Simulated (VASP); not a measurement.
# Te2Mo (r.a) in VASP: single point with PBEsol+D4

Aim: the single point of Te2Mo (r.a) with PBEsol+D4.

Program: VASP 6.6.1. These are calculated values, not measurements. Logs are shortened: lines on timing, memory, paths and dates and some standing lists are left out, and cuts for length are marked.

### Step 1. The cell of the first run

The cell holds a slab with vacuum, 3 atoms: a = 3.435 Å, b = 3.435 Å, c = 25.160 Å, α = 90.00°, β = 90.00°, γ = 120.00°.

### Step 2. Single point, PBEsol+D4

File INCAR:

```
SYSTEM = Te2Mo
PREC = Accurate
ENCUT = 400
EDIFF = 1E-6
ISMEAR = 0
SIGMA = 0.04
LREAL = .FALSE.
LASPH = .TRUE.
NELM = 120
ALGO = Normal
ISIF = 2
LWAVE = .FALSE.
LCHARG = .TRUE.
LDIPOL = .TRUE.
IDIPOL = 3
DIPOL = 0.5 0.5 0.373
GGA = PS
IVDW = 13
LELF = .TRUE.
LVHAR = .TRUE.
LVACPOTAV = .TRUE.
NBANDS = 20
GGA_COMPAT = .FALSE.
NELMDL = -8
```

File KPOINTS:

```
Automatic mesh
0
G
  12 12 1
  0 0 0
```

File POSCAR:

```
Te2Mo
1.0
    3.4345209457      0.0000000000      0.0000000000
   -1.7172604729      2.9743823888      0.0000000000
    0.0000000000      0.0000000000     25.1600000000
Te Mo
2 1
Direct
    0.6666666667      0.3333333333      0.3009446372
    0.6666666667      0.3333333333      0.4459293741
    0.3333333333      0.6666666667      0.3733135803
```

Potentials or basis: VASP PAW PBE potentials, release 64 (Te, Mo_sv).

Run with:

```
cat potpaw_PBE.64/Te/POTCAR potpaw_PBE.64/Mo_sv/POTCAR > POTCAR
mpirun -np 1 vasp_std > vasp.out
```

OUTCAR:

```text
SYSTEM = Te2Mo
   PREC = Accurate
   ENCUT = 400
   EDIFF = 1E-6
   ISMEAR = 0
   LREAL = .FALSE.
   LASPH = .TRUE.
   NELM = 120
   ISIF = 2
   GGA = PS
   IVDW = 13
   NELMDL = -8

 ion  position               nearest neighbor table
   1  0.667  0.333  0.301-   3 2.69   3 2.69   3 2.69   2 3.65
   2  0.667  0.333  0.446-   3 2.70   3 2.70   3 2.70   1 3.65
   3  0.333  0.667  0.373-   1 2.69   1 2.69   1 2.69   2 2.70   2 2.70   2 2.70

  LATTYP: Found a hexagonal cell.
 ALAT       =     3.4345209457
 C/A-ratio  =     7.3256213597

  Lattice vectors:

 A1 = (   3.4345209457,   0.0000000000,   0.0000000000)
 A2 = (  -1.7172604729,   2.9743823888,   0.0000000000)
 A3 = (   0.0000000000,   0.0000000000,  25.1600000000)

Analysis of symmetry for initial positions (statically):
=====================================================================
 Subroutine PRICEL returns:
 Original cell was already a primitive cell.

 Routine SETGRP: Setting up the symmetry group for a
 hexagonal supercell.

 Subroutine GETGRP returns: Found  6 space group operations
 (whereof  6 operations were pure point group operations)
 out of a pool of 24 trial point group operations.

The static configuration has the point symmetry C_3v.

Analysis of symmetry for dynamics (positions and initial velocities):
=====================================================================
 Subroutine PRICEL returns:
 Original cell was already a primitive cell.

 Routine SETGRP: Setting up the symmetry group for a
 hexagonal supercell.

 Subroutine GETGRP returns: Found  6 space group operations
 (whereof  6 operations were pure point group operations)
 out of a pool of 24 trial point group operations.

The dynamic configuration has the point symmetry C_3v.

 Subroutine INISYM returns: Found  6 space group operations
 (whereof  6 operations are pure point group operations),
 and found     1 'primitive' translations

----------------------------------------------------------------------------------------

                                     Primitive cell

  volume of cell :     257.0240

  direct lattice vectors                    reciprocal lattice vectors
     3.434520946  0.000000000  0.000000000     0.291161421  0.168102125  0.000000000
    -1.717260473  2.974382389  0.000000000     0.000000000  0.336204250  0.000000000
     0.000000000  0.000000000 25.160000000     0.000000000  0.000000000  0.039745628

  length of vectors
     3.434520946  3.434520946 25.160000000     0.336204250  0.336204250  0.039745628

  position of ions in fractional coordinates (direct lattice)
     0.666666667  0.333333333  0.300944637
     0.666666667  0.333333333  0.445929374
     0.333333333  0.666666667  0.373313580

  ion indices of the primitive-cell ions
   primitive index   ion index
                 1           1
                 2           2
                 3           3

----------------------------------------------------------------------------------------

 KPOINTS: Automatic mesh

Automatic generation of k-mesh.
 Grid dimensions read from file:
 generate k-points for:   12   12    1

 Generating k-lattice:

  Cartesian coordinates                     Fractional coordinates (reciprocal lattice)
     0.024263452  0.014008510  0.000000000     0.083333333  0.000000000  0.000000000
     0.000000000  0.028017021  0.000000000     0.000000000  0.083333333  0.000000000
     0.000000000  0.000000000  0.039745628     0.000000000  0.000000000  1.000000000

  Length of vectors
     0.028017021  0.028017021  0.039745628

  Shift w.r.t. Gamma in fractional coordinates (k-lattice)
     0.000000000  0.000000000  0.000000000

 Subroutine IBZKPT returns following result:
 ===========================================

 Found     19 irreducible k-points:

 Following reciprocal coordinates:
            Coordinates               Weight
  0.000000  0.000000  0.000000      1.000000
  0.083333  0.000000  0.000000      6.000000
  0.166667  0.000000  0.000000      6.000000
  0.250000  0.000000  0.000000      6.000000
  0.333333  0.000000  0.000000      6.000000
  0.416667  0.000000  0.000000      6.000000
[... 11 lines left out ...]
  0.333333  0.250000  0.000000     12.000000
  0.333333  0.333333  0.000000      2.000000
   k-points           NKPTS =     19   k-points in BZ     NKDIM =     19   number of bands    NBANDS=     20
   number of dos      NEDOS =    301   number of ions     NIONS =      3
   total plane-waves  NPLWV =  96768
   dimension x,y,z NGX =    24 NGY =   24 NGZ =  168
   dimension x,y,z NGXF=    48 NGYF=   48 NGZF=  336
   ions per type =               2   1
   NGX,Y,Z   is equivalent  to a cutoff of  11.62, 11.62, 11.10 a.u.
   NGXF,Y,Z  is equivalent  to a cutoff of  23.23, 23.23, 22.20 a.u.
 SYSTEM =  Te2Mo
   PREC   = accura    normal or accurate (medium, high low for compatibility)
   ISTART =      0    job   : 0-new  1-cont  2-samecut
   ICHARG =      2    charge: 1-file 2-atom 10-const
   ISPIN  =      1    spin polarized calculation?
   LNONCOLLINEAR =      F non collinear calculations
   LSORBIT =      F    spin-orbit coupling
   LASPH  =      T    aspherical Exc in radial PAW
   ENCUT  =  400.0 eV  29.40 Ry    5.42 a.u.   5.60  5.60 41.03*2*pi/ulx,y,z
   NELM   =    120;   NELMIN=  2; NELMDL= -8     # of ELM steps
   EDIFF  = 0.1E-05   stopping-criterion for ELM
   LREAL  =      F    real-space projection
   EDIFFG = 0.1E-04   stopping-criterion for IOM
   NSW    =      0    number of steps for IOM
   IBRION =     -1    ionic relax: 0-MD 1-quasi-New 2-CG
   NFREE  =      0    steps in history (QN), initial steepest desc. (CG)
   ISIF   =      2    stress and relaxation
   ISYM   =      2    0-nonsym 1-usesym 2-fastsym
   POTIM  = 0.5000    time-step for ionic-motion
   TEBEG  =    0.0;   TEEND  =   0.0 temperature during run
   PSTRESS=    0.0 pullay stress
   NELECT =      26.0000    total number of electrons
   NUPDOWN=      -1.0000    fix difference up-down
   EMIN   =  10.00;   EMAX   =-10.00  energy-range for DOS
   EFERMI =   0.00;   METHOD = LEGACY
   ISMEAR =     0;   SIGMA  =   0.04  broadening in eV -4-tet -1-fermi 0-gaus
   EFERMI_NEDOS =   21; number of points for ismear=-14 and -15
   IALGO  =     38    algorithm
   IMIX   =      4    mixing-type and parameters
     AMIX     =   0.40;   BMIX     =  1.00
     AMIX_MAG =   1.60;   BMIX_MAG =  1.00
  volume/ion in A,a.u.               =      85.67       578.16
  Fermi-wavevector in a.u.,A,eV,Ry     =   0.762795  1.441474  7.916643  0.581857
  Thomas-Fermi vector in A             =   1.862336
   LORBIT       =      0    0 simple, 1 ext, 2 COOP (PROOUT), +10 PAW based schemes
   GGA     = PS    functional components
   LHFCALC =     F    Hartree Fock is set to
   AEXX    =    0.0000 exact exchange contribution
   IVDW    =    13    specifies the selected vdW correction
   LEPSILON=     F    determine dielectric tensor
   LRPA    =     F    only Hartree local field effects (RPA)
 non-spin polarized calculation
 Gauss-broadening in eV      SIGMA  =   0.04
  energy-cutoff  :      400.00
  volume of cell :      257.02
 maximum number of plane-waves:      4727
 NGX is ok and might be reduce to    24
   NGX = 11   NGY = 11   NGZ = 83

 number of electron      26.0000001 magnetization

 dipolmoment           0.000000      0.000000     -0.000480 electrons x Angstroem

 Free energy of the ion-electron system (eV)
  ---------------------------------------------------
  ext. energy  EPLUGINS =         0.00000000
  ---------------------------------------------------
  free energy    TOTEN  =       -19.59276471 eV

  energy without entropy =      -19.59276471  energy(sigma->0) =      -19.59276471

 E-fermi :  -0.8683     XC(G=0):  -3.4507

 val. band max:       -1.1617247070   @ k =   0.3333   0.3333   0.0000
 cond. band min:       0.0871828758   @ k =   0.2500   0.1667   0.0000
 fundamental gap:      1.2489075827
 Fermi energy:        -0.8682783436

 k-point     1 :       0.0000    0.0000    0.0000
  band No.  band energies     occupation
      1     -61.6491      2.00000
      2     -35.9034      2.00000
      3     -35.6946      2.00000
      4     -35.6946      2.00000
      5     -14.1308      2.00000
      6     -13.1917      2.00000
[... 12 lines left out ...]
     19       3.3432      0.00000
     20       3.8683      0.00000

 k-point     2 :       0.0833    0.0000    0.0000
  band No.  band energies     occupation
      1     -61.6481      2.00000
      2     -35.9008      2.00000
      3     -35.7061      2.00000
      4     -35.6973      2.00000
      5     -14.0232      2.00000
      6     -13.1152      2.00000
[... 12 lines left out ...]
     19       3.4686      0.00000
     20       3.9944      0.00000

 k-point     3 :       0.1667    0.0000    0.0000
  band No.  band energies     occupation
      1     -61.6456      2.00000
      2     -35.8938      2.00000
      3     -35.7375      2.00000
      4     -35.7045      2.00000
      5     -13.7092      2.00000
      6     -12.8922      2.00000
[... 12 lines left out ...]
     19       3.8315      0.00000
     20       4.3393      0.00000

 k-point     4 :       0.2500    0.0000    0.0000
  band No.  band energies     occupation
      1     -61.6421      2.00000
      2     -35.8842      2.00000
      3     -35.7800      2.00000
      4     -35.7144      2.00000
      5     -13.2186      2.00000
      6     -12.5459      2.00000
[... 314 lines left out ...]
 k-point    18 :       0.3333    0.2500    0.0000
  band No.  band energies     occupation
      1     -61.6339      2.00000
      2     -35.8617      2.00000
      3     -35.8350      2.00000
      4     -35.7829      2.00000
      5     -11.5487      2.00000
      6     -11.3962      2.00000
[... 12 lines left out ...]
     19       4.9090      0.00000
     20       5.9711      0.00000

 k-point    19 :       0.3333    0.3333    0.0000
  band No.  band energies     occupation
      1     -61.6335      2.00000
      2     -35.8604      2.00000
      3     -35.8226      2.00000
      4     -35.8024      2.00000
      5     -11.4271      2.00000
      6     -11.3097      2.00000
[... 12 lines left out ...]
     19       4.1080      0.00000
     20       6.1520      0.00000

------------------------ aborting loop because EDIFF is reached ----------------------------------------

  DFT-D4 for vdW energy calculation

  Edisp (eV):   -0.69735

  FORCE on cell =-STRESS in cart. coord.  units (eV):
  Direction    XX          YY          ZZ          XY          YZ          ZX
  --------------------------------------------------------------------------------------
  -------------------------------------------------------------------------------------
  Total       0.52068     0.52068    -0.12090    -0.00000     0.00000     0.00000
  in kB       3.24567     3.24567    -0.75361    -0.00000     0.00000     0.00000
  external pressure =        1.91 kB  Pullay stress =        0.00 kB

 VOLUME and BASIS-vectors are now :
 -----------------------------------------------------------------------------
  energy-cutoff  :      400.00
  volume of cell :      257.02
      direct lattice vectors                 reciprocal lattice vectors
     3.434520946  0.000000000  0.000000000     0.291161421  0.168102125  0.000000000
    -1.717260473  2.974382389  0.000000000     0.000000000  0.336204250  0.000000000
     0.000000000  0.000000000 25.160000000     0.000000000  0.000000000  0.039745628

 POSITION                                       TOTAL-FORCE (eV/Angst)
 -----------------------------------------------------------------------------------
      1.71726      0.99146      7.57177         0.000000      0.000000     -0.028522
      1.71726      0.99146     11.21958         0.000000     -0.000000     -0.042547
     -0.00000      1.98292      9.39257        -0.000000      0.000000      0.071069
 -----------------------------------------------------------------------------------
    total drift:                                0.000000     -0.000000     -0.000009

  FREE ENERGIE OF THE ION-ELECTRON SYSTEM (eV)
  ---------------------------------------------------
  free  energy   TOTEN  =       -20.2901127689 eV

  energy  without entropy=      -20.2901127689  energy(sigma->0) =      -20.29011277

 vacuum level on the upper side and lower side of the slab         3.713         3.721
```

Run time: 2.6 min. Hardware: 1 thread of Intel Xeon 6975P-C, shared host; peak memory 0.32 GiB.

Results:

```
Free energy                : -20.2901 eV
Largest force              : 0.071 eV/Å
Band gap on the k mesh     : 1.25 eV, indirect (least direct gap 1.35 eV)
Dispersion energy per atom : -0.232 eV
```

Forces on the atoms (eV/Å):
```
Te   0.000  0.000 -0.029
Te   0.000  0.000 -0.043
Mo   0.000  0.000  0.071
```

Levels at points of the mesh, in eV from the valence-band top:
| k point | band 10 | band 11 | band 12 | band 13 | band 14 | band 15 | band 16 | band 17 |
| --- | --- | --- | --- | --- | --- | --- | --- | --- |
| (0.00, 0.00, 0.00) | -1.55 | -0.74 | -0.73 | -0.73 | 3.47 | 3.47 | 3.77 | 3.77 |
| (0.50, 0.00, 0.00) | -2.27 | -1.83 | -0.83 | -0.05 | 1.68 | 1.89 | 3.40 | 3.90 |

Caveat: the PAW data sets were made with another functional, which shifts forces and pressure a little; spin-orbit coupling is left out, which moves the levels of the heavy elements.
